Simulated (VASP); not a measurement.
The system is Fe.

```
Fe
1.0
     0.00000    2.51451    2.51451
     2.51451    0.00000    2.51451
     2.51451    2.51451    0.00000
Fe
2
Direct
  0.12500 0.12500 0.12500
  0.87500 0.87500 0.87500
```

This isn't the form of Fe at room conditions, which is bcc.

- Program: VASP 6.6.1
- Task: relaxation of cell and atoms
- Functional: LDA
- Potentials or basis: VASP PAW LDA potentials, release 64 (Fe_sv)
- Cutoff: 600 eV
- k mesh: 11 × 11 × 11
- Occupations: fermi-dirac, width 0.1 eV
- Spin: no spin polarisation

At the start: pressure -23.8 GPa; volume 15.90 Å³/atom.

How do energy, volume and symmetry change on relaxing?

Over 7 steps the energy falls by 219.8 meV/atom and the volume is 13.37 Å³/atom (-15.9 %); space group Fd-3m (No. 227, to 0.1 Å) before and after.

The path:
```
step  energy change (eV)  largest force (eV/Å)  pressure (GPa)  volume (Å³)
   1              0.0000                0.0000          -23.79        31.80
   2              0.2531                0.0000           56.52        22.12
   3             -0.4388                0.0000           -1.43        26.93
   4             -0.4396                0.0000           -0.23        26.78
   5             -0.4395                0.0000            0.47        26.69
   6             -0.4395                0.0000           -0.56        26.82
   7             -0.4396                0.0000            0.04        26.74
```

Final structure:
```cif
data_structure
_symmetry_space_group_name_H-M 'P 1'
_symmetry_Int_Tables_number 1
_cell_length_a 3.3567
_cell_length_b 3.3567
_cell_length_c 3.3567
_cell_angle_alpha 60.000
_cell_angle_beta 60.000
_cell_angle_gamma 60.000
_cell_volume 26.74
loop_
_atom_site_label
_atom_site_type_symbol
_atom_site_fract_x
_atom_site_fract_y
_atom_site_fract_z
_atom_site_occupancy
Fe1 Fe 0.12500 0.12500 0.12500 1
Fe2 Fe 0.87500 0.87500 0.87500 1
```

Caveat: the volume moved by over 15 % at a fixed basis, so the end points are rough; the run has no spin polarisation.

The LDA cell relaxation behind this (2 atoms in its input) took 1.9 min (wall time) on one MPI rank of AMD EPYC 9R45 (Zen 5). Launch command: `mpirun -np 1 vasp_std > vasp.out`. The host was shared, so the time is rough.
